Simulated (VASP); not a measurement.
# CoSi2: relaxation of cell and atoms with LDA

The system is CoSi2.

```
Co Si
1.0
     0.00000    2.63681    2.63681
     2.63681    0.00000    2.63681
     2.63681    2.63681    0.00000
Co Si
1 2
Direct
  0.00000 0.00000 0.00000
  0.25000 0.25000 0.25000
  0.75000 0.75000 0.75000
```

- Program: VASP 6.6.1
- Task: relaxation of cell and atoms
- Functional: LDA
- Potentials or basis: VASP PAW LDA potentials, release 64 (Co, Si)
- Cutoff: 600 eV
- k mesh: 14 × 14 × 14
- Occupations: gaussian, width 0.05 eV
- Spin: no spin polarisation
- Dipole correction: no
- Further INCAR settings: ALGO = Normal; EDIFF = 1e-07; IBRION = 2; EDIFFG = -0.01; NSW = 50; ISIF = 3

The relaxed volume is 12.24 Å³/atom, the relaxed cell is a = 3.731 Å, b = 3.731 Å, c = 3.731 Å, α = 60.00°, β = 60.00°, γ = 60.00° and the space group after relaxing (to 0.1 Å) is Fm-3m (No. 225). The energy gained by relaxing is 0.0 meV/atom. The ionic steps are 3, the pressure after relaxing is 0.0 GPa and the band gap on the k mesh is zero (an odd number of electrons rules out a gap without spin polarisation).

Final structure:
```
CELL_PARAMETERS angstrom
0.00000 2.63808 2.63808
2.63808 0.00000 2.63808
2.63808 2.63808 0.00000
ATOMIC_POSITIONS crystal
Co 0.00000 0.00000 0.00000
Si 0.25000 0.25000 0.25000
Si 0.75000 0.75000 0.75000
```

Levels at points of the mesh, in eV from the Fermi level:
| k point | band 7 | band 8 | band 9 | band 10 | band 11 | band 12 |
| --- | --- | --- | --- | --- | --- | --- |
| (0.00, 0.00, 0.00) | 1.09 | 3.45 | 3.45 | 3.45 | 3.56 | 3.56 |
| (0.50, 0.00, 0.00) | -1.81 | -0.50 | -0.50 | 2.75 | 3.53 | 3.53 |
| (0.50, 0.50, 0.00) | -2.17 | -2.08 | -1.48 | 1.70 | 2.91 | 8.63 |

Run time: 50 s on 1 thread of Intel(R) Xeon(R) 6975P-C (Granite Rapids), with other jobs on the host, peak memory 0.2 GiB.

Caveat: the run has no spin polarisation. Spin polarisation is off, so any magnetic state and its effect on volume and gap are missing.
